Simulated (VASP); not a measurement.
# Rb (Fm-3m) in VASP: a series of runs

Rb is run at these levels: PBEsol; tasks: single point.

All numbers are computed with VASP 6.6.1; they aren't measurements. Logs are shortened: lines on timing, memory, paths and dates and some standing lists are left out, and cuts for length are marked.

### Step 1. The cell of the first run

Symmetry: Fm-3m, No. 225, cubic system. The conventional cell has a = 7.060 Å, b = 7.060 Å, c = 7.060 Å, α = 90.00°, β = 90.00°, γ = 90.00°.

This isn't the form of Rb at room conditions, which is bcc.

### Step 2. Single point, PBEsol

INCAR

```
PREC = Accurate
ENCUT = 500
EDIFF = 1E-6
ISMEAR = -1
SIGMA = 0.05
LREAL = False
LASPH = True
NELM = 120
ALGO = Normal
ISIF = 2
LWAVE = False
LCHARG = False
GGA = PS
NBANDS = 10
GGA_COMPAT = False
```

KPOINTS

```
regular mesh
0
Gamma
  11 11 11
```

POSCAR

```
Rb
1.0
    0.0000000000      3.5300000000      3.5300000000
    3.5300000000      0.0000000000      3.5300000000
    3.5300000000      3.5300000000      0.0000000000
Rb
1
Direct
    0.0000000000      0.0000000000      0.0000000000
```

Potentials or basis: VASP PAW PBE potentials, release 64 (Rb_sv).

Started as:

```sh
> cat potpaw_PBE.64/Rb_sv/POTCAR > POTCAR
> mpirun -np 1 vasp_std > vasp.out
```

OUTCAR:

```text
PREC = Accurate
   ENCUT = 500
   EDIFF = 1E-6
   ISMEAR = -1
   LREAL = False
   LASPH = True
   NELM = 120
   ISIF = 2
   GGA = PS

 ion  position               nearest neighbor table
   1  0.000  0.000  0.000-

  LATTYP: Found a face centered cubic cell.
 ALAT       =     7.0600000000

  Lattice vectors:

 A1 = (   0.0000000000,   3.5300000000,   3.5300000000)
 A2 = (   3.5300000000,   0.0000000000,   3.5300000000)
 A3 = (   3.5300000000,   3.5300000000,   0.0000000000)

Analysis of symmetry for initial positions (statically):
=====================================================================
 Subroutine PRICEL returns:
 Original cell was already a primitive cell.

 Routine SETGRP: Setting up the symmetry group for a
 face centered cubic supercell.

 Subroutine GETGRP returns: Found 48 space group operations
 (whereof 48 operations were pure point group operations)
 out of a pool of 48 trial point group operations.

The static configuration has the point symmetry O_h .

Analysis of symmetry for dynamics (positions and initial velocities):
=====================================================================
 Subroutine PRICEL returns:
 Original cell was already a primitive cell.

 Routine SETGRP: Setting up the symmetry group for a
 face centered cubic supercell.

 Subroutine GETGRP returns: Found 48 space group operations
 (whereof 48 operations were pure point group operations)
 out of a pool of 48 trial point group operations.

The dynamic configuration has the point symmetry O_h .

 Subroutine INISYM returns: Found 48 space group operations
 (whereof 48 operations are pure point group operations),
 and found     1 'primitive' translations

----------------------------------------------------------------------------------------

                                     Primitive cell

  volume of cell :      87.9740

  direct lattice vectors                    reciprocal lattice vectors
     0.000000000  3.530000000  3.530000000    -0.141643059  0.141643059  0.141643059
     3.530000000  0.000000000  3.530000000     0.141643059 -0.141643059  0.141643059
     3.530000000  3.530000000  0.000000000     0.141643059  0.141643059 -0.141643059

  length of vectors
     4.992173875  4.992173875  4.992173875     0.245332976  0.245332976  0.245332976

  position of ions in fractional coordinates (direct lattice)
     0.000000000  0.000000000  0.000000000

[... 77 lines left out ...]
   EDIFFG = 0.1E-04   stopping-criterion for IOM
   NSW    =      0    number of steps for IOM
   IBRION =     -1    ionic relax: 0-MD 1-quasi-New 2-CG
   NFREE  =      0    steps in history (QN), initial steepest desc. (CG)
   ISIF   =      2    stress and relaxation
   ISYM   =      2    0-nonsym 1-usesym 2-fastsym
   POTIM  = 0.5000    time-step for ionic-motion
   TEBEG  =    0.0;   TEEND  =   0.0 temperature during run
   PSTRESS=    0.0 pullay stress
   NELECT =       9.0000    total number of electrons
   NUPDOWN=      -1.0000    fix difference up-down
   EMIN   =  10.00;   EMAX   =-10.00  energy-range for DOS
   EFERMI =   0.00;   METHOD = LEGACY
   ISMEAR =    -1;   SIGMA  =   0.05  broadening in eV -4-tet -1-fermi 0-gaus
   EFERMI_NEDOS =   21; number of points for ismear=-14 and -15
   IALGO  =     38    algorithm
   IMIX   =      4    mixing-type and parameters
     AMIX     =   0.40;   BMIX     =  1.00
     AMIX_MAG =   1.60;   BMIX_MAG =  1.00
  volume/ion in A,a.u.               =      87.97       593.68
  Fermi-wavevector in a.u.,A,eV,Ry     =   0.765663  1.446893  7.976276  0.586240
  Thomas-Fermi vector in A             =   1.865833
   LORBIT       =      0    0 simple, 1 ext, 2 COOP (PROOUT), +10 PAW based schemes
   GGA     = PS    functional components
   LHFCALC =     F    Hartree Fock is set to
   AEXX    =    0.0000 exact exchange contribution
   IVDW    =     0    specifies the selected vdW correction
   LEPSILON=     F    determine dielectric tensor
   LRPA    =     F    only Hartree local field effects (RPA)
 non-spin polarized calculation
  energy-cutoff  :      500.00
  volume of cell :       87.97
 maximum number of plane-waves:      2249
   NGX = 19   NGY = 19   NGZ = 19

 number of electron       9.0000000 magnetization

 Free energy of the ion-electron system (eV)
  ---------------------------------------------------
  ext. energy  EPLUGINS =         0.00000000
  ---------------------------------------------------
  free energy    TOTEN  =        -1.02826574 eV

  energy without entropy =       -1.02047699  energy(sigma->0) =       -1.02437137

 E-fermi :   0.0396     XC(G=0):  -5.6051

 val. band max:        0.0079449021   @ k =  -0.2727   0.2727   0.0000
 cond. band min:       0.0753504730   @ k =  -0.2727   0.2727   0.0909
 fundamental gap:      0.0674055709
 Fermi energy:         0.0396267893

 k-point     1 :       0.0000    0.0000    0.0000
  band No.  band energies     occupation
      1     -28.8129      2.00000
      2     -12.8575      2.00000
      3     -12.8575      2.00000
      4     -12.8575      2.00000
      5      -2.0007      2.00000
      6       3.6468      0.00000
      7       3.6468      0.00000
      8       3.6468      0.00000
      9       5.0233      0.00000
     10       5.0233      0.00000
[... 287 lines left out ...]
 k-point    24 :      -0.1818    0.1818    0.0000
  band No.  band energies     occupation
      1     -28.8099      2.00000
      2     -12.9168      2.00000
      3     -12.8824      2.00000
      4     -12.8650      2.00000
      5      -1.0397      2.00000
      6       2.3184      0.00000
      7       2.9673      0.00000
      8       4.0396      0.00000
      9       4.2509      0.00000
     10       5.4307      0.00000

 [... further k-points ...]

------------------------ aborting loop because EDIFF is reached ----------------------------------------

  FORCE on cell =-STRESS in cart. coord.  units (eV):
  Direction    XX          YY          ZZ          XY          YZ          ZX
  --------------------------------------------------------------------------------------
  -------------------------------------------------------------------------------------
  Total       -0.0254778     -0.0254778     -0.0254778      0.0000000      0.0000000     -0.0000000
  in kB       -0.4640003     -0.4640003     -0.4640003      0.0000000      0.0000000     -0.0000000
  external PRESSURE =      -0.4640003 kB  Pullay stress =       0.0000000 kB

 VOLUME and BASIS-vectors are now :
 -----------------------------------------------------------------------------
  energy-cutoff  :      500.00
  volume of cell :       87.97
      direct lattice vectors                 reciprocal lattice vectors
     0.000000000  3.530000000  3.530000000    -0.141643059  0.141643059  0.141643059
     3.530000000  0.000000000  3.530000000     0.141643059 -0.141643059  0.141643059
     3.530000000  3.530000000  0.000000000     0.141643059  0.141643059 -0.141643059

 POSITION                                       TOTAL-FORCE (eV/Angst)
 -----------------------------------------------------------------------------------
      0.00000      0.00000      0.00000         0.000000      0.000000     -0.000000
 -----------------------------------------------------------------------------------
    total drift:                               -0.000000      0.000000      0.000000

  FREE ENERGIE OF THE ION-ELECTRON SYSTEM (eV)
  ---------------------------------------------------
  free  energy   TOTEN  =        -1.0282657434 eV

  energy  without entropy=       -1.0204769917  energy(sigma->0) =       -1.02437137
```

stdout:

```text
POSCAR found type information on POSCAR Rb
 POSCAR found :  1 types and       1 ions
 scaLAPACK will be used
 -----------------------------------------------------------------------------
|                                                                             |
|                                                                             |
|     You enforced a specific xc type in the INCAR file but a different       |
|     I HOPE YOU KNOW WHAT YOU ARE DOING!                                     |
|                                                                             |
 -----------------------------------------------------------------------------

 LDA part: xc-table for (Slater+PW92), standard interpolation
 POSCAR, INCAR and KPOINTS ok, starting setup
 FFT: planning ... GRIDC
 FFT: planning ... GRID_SOFT
 FFT: planning ... GRID
 WAVECAR not read
 entering main loop
```

Run time: 50 s. Hardware: 1 thread of Intel Xeon (Emerald Rapids), shared host; peak memory 0.22 GiB.

Results:

| Quantity | Value |
| --- | --- |
| Free energy | -1.0283 eV |
| Pressure | 0.0 GPa |
| Band gap on the k mesh | zero (an odd number of electrons rules out a gap without spin polarisation) |

Caveat: the PAW data sets were made with another functional, which shifts forces and pressure a little.

### Step 3. Single point, PBEsol

This run uses another cell than the first one, of 89.73 Å³/atom.

INCAR

```
  PREC = Accurate
  ENCUT = 500
  EDIFF = 1E-6
  ISMEAR = -1
  SIGMA = 0.05
  LREAL = False
  LASPH = True
  NELM = 120
  ALGO = Normal
  ISIF = 2
  LWAVE = False
  LCHARG = False
  GGA = PS
  NBANDS = 10
  GGA_COMPAT = False
```

KPOINTS

```
Automatic mesh
0
Gamma
  11 11 11
```

POSCAR

```
Rb
1.0
    0.0000000000      3.5533781647      3.5533781647
    3.5533781647      0.0000000000      3.5533781647
    3.5533781647      3.5533781647      0.0000000000
Rb
1
Direct
    0.0000000000      0.0000000000      0.0000000000
```

Potentials or basis: VASP PAW PBE potentials, release 64 (Rb_sv).

Started as:

```sh
> cat potpaw_PBE.64/Rb_sv/POTCAR > POTCAR
> mpirun -np 1 vasp_std > vasp.out
```

Run time: 38 s. Hardware: 1 thread of Intel Xeon 8481C, shared host; peak memory 0.25 GiB.

Results (log left out):

```yaml
Free_energy: -1.0275 eV
Pressure: -0.1 GPa
Band_gap_on_the_k_mesh: zero (an odd number of electrons rules out a gap without spin polarisation)
```

Levels at points of the mesh, in eV from the Fermi level:
| k point | band 2 | band 3 | band 4 | band 5 | band 6 | band 7 | band 8 | band 9 |
| --- | --- | --- | --- | --- | --- | --- | --- | --- |
| (0.00, 0.00, 0.00) | -12.91 | -12.91 | -12.91 | -2.01 | 3.59 | 3.59 | 3.59 | 4.95 |

Caveat: the PAW data sets were made with another functional, which shifts forces and pressure a little.

### Step 4. Single point, PBEsol

This run uses another cell than the first one, of 86.21 Å³/atom.

INCAR

```
ALGO     = Normal         # electronic algorithm
EDIFF    = 1E-6           # SCF threshold, eV
ENCUT    = 500            # plane-wave cutoff, eV
GGA      = PS             # functional
GGA_COMPAT= False        
ISIF     = 2              # what is computed and relaxed
ISMEAR   = -1             # smearing method
LASPH    = True           # aspherical terms in the spheres
LCHARG   = False          # write CHGCAR
LREAL    = False          # projectors in reciprocal space
LWAVE    = False          # write WAVECAR
NBANDS   = 10             # bands
NELM     = 120            # most SCF steps
PREC     = Accurate       # precision mode
SIGMA    = 0.05           # smearing width, eV
```

KPOINTS

```
k-points
0
Gamma
  11 11 11
```

POSCAR

```
Rb
1.0
    0.0000000000      3.5063080110      3.5063080110
    3.5063080110      0.0000000000      3.5063080110
    3.5063080110      3.5063080110      0.0000000000
Rb
1
Direct
    0.0000000000      0.0000000000      0.0000000000
```

Started as:

```sh
> cat potpaw_PBE.64/Rb_sv/POTCAR > POTCAR
> mpirun -np 1 vasp_std > vasp.out
```

Run time: 40 s. Hardware: 1 thread of Intel Xeon (Emerald Rapids), shared host; peak memory 0.21 GiB.

It converged, with:

```yaml
Free_energy: -1.0284 eV
Pressure: 0.0 GPa
Band_gap_on_the_k_mesh: zero (an odd number of electrons rules out a gap without spin polarisation)
```

Levels at points of the mesh, in eV from the Fermi level:
| k point | band 2 | band 3 | band 4 | band 5 | band 6 | band 7 | band 8 | band 9 |
| --- | --- | --- | --- | --- | --- | --- | --- | --- |
| (0.00, 0.00, 0.00) | -12.89 | -12.89 | -12.89 | -2.07 | 3.62 | 3.62 | 3.62 | 5.02 |

Caveat: the PAW data sets were made with another functional, which shifts forces and pressure a little.

### Step 5. Summary

| cell | gap on the mesh (eV) | pressure (GPa) |
| --- | --- | --- |
| a = 4.992 Å, angles 60.0°, 1 atom | none | 0.0 |
| a = 5.025 Å, angles 60.0°, 1 atom | none | -0.1 |
| a = 4.959 Å, angles 60.0°, 1 atom | none | 0.0 |

Alike in all rows: task single point; level PBEsol; potentials or basis VASP PAW PBE potentials, release 64 (Rb_sv); no spin polarisation; k mesh 11 × 11 × 11; cutoff (eV) 500; smearing fermi-dirac 0.05 eV.

Caveats: the PAW data sets were made with another functional, which shifts forces and pressure a little.

Absolute energies hang on the potentials; compare differences alone.

The gap in the log of VASP goes by the Fermi energy; the results here count the filled bands.